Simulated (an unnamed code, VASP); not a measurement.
Si7Ge in VASP and in the unnamed code

```
Si Ge
1.0
     5.45918    0.00000    0.00000
     0.00000    5.45918    0.00000
     0.00000    0.00000    5.45918
Si Ge
7 1
Direct
  0.25260 0.25260 0.25260
  0.00000 0.50000 0.50000
  0.50000 0.50000 0.00000
  0.50000 0.00000 0.50000
  0.74740 0.25260 0.74740
  0.74740 0.74740 0.25260
  0.25260 0.74740 0.74740
  0.00000 0.00000 0.06869
```

Alike in both runs: task single point; functional PBEsol; k mesh 6 × 6 × 6; occupations gaussian, width 0.03 eV; no spin polarisation.

|  | VASP | unnamed code |
| --- | --- | --- |
| version | VASP 6.6.1 | unnamed code |
| potentials or method | VASP PAW PBE potentials, release 64 (Si, Ge_d) | scalar-relativistic, plane waves, PAW |
| plane-wave cutoff (eV) | 520 | 420 |
| valence electrons in the cell | 42 | 42 |

```csv
,VASP,unnamed code,unnamed code less VASP
gap on the k mesh at the Fermi level (eV),none,none,-
pressure (GPa),1.3,1.2,-0.06
"traceless stress, the component that is largest in VASP (GPa)",3.96,3.99,+0.023
rms of the force components (eV/Å),1.132,1.137,+0.0046
```

VASP's potentials were made for PBE, not for PBEsol. Atom by atom the forces differ by 0.006 eV/Å (rms over components). A gap of «none» marks a metal or a gap that the smearing closes. The functional is the same, so the differences come from potentials, cutoffs and numerics.

Time and hardware:

|  | VASP | unnamed code |
| --- | --- | --- |
| wall time | not given | 5.6 s |
| run on | 1 core | 2 threads |
| processor | Intel Xeon Platinum 8259CL (Skylake/Cascade Lake) | Intel Xeon 6975P-C (Granite Rapids) |
| launch command | `mpirun -np 1 vasp_std > vasp.out` | `dft run input.yaml --threads 2 --pin off --max-ram 5120MiB --backend cpu --events-out ev --progress --plain --runs-dir out` |

Each run was timed once on a host shared with other jobs, which can slow it. A run may also have computed things that aren't shown. The unnamed code was a development build. These times show the scale of the cost.
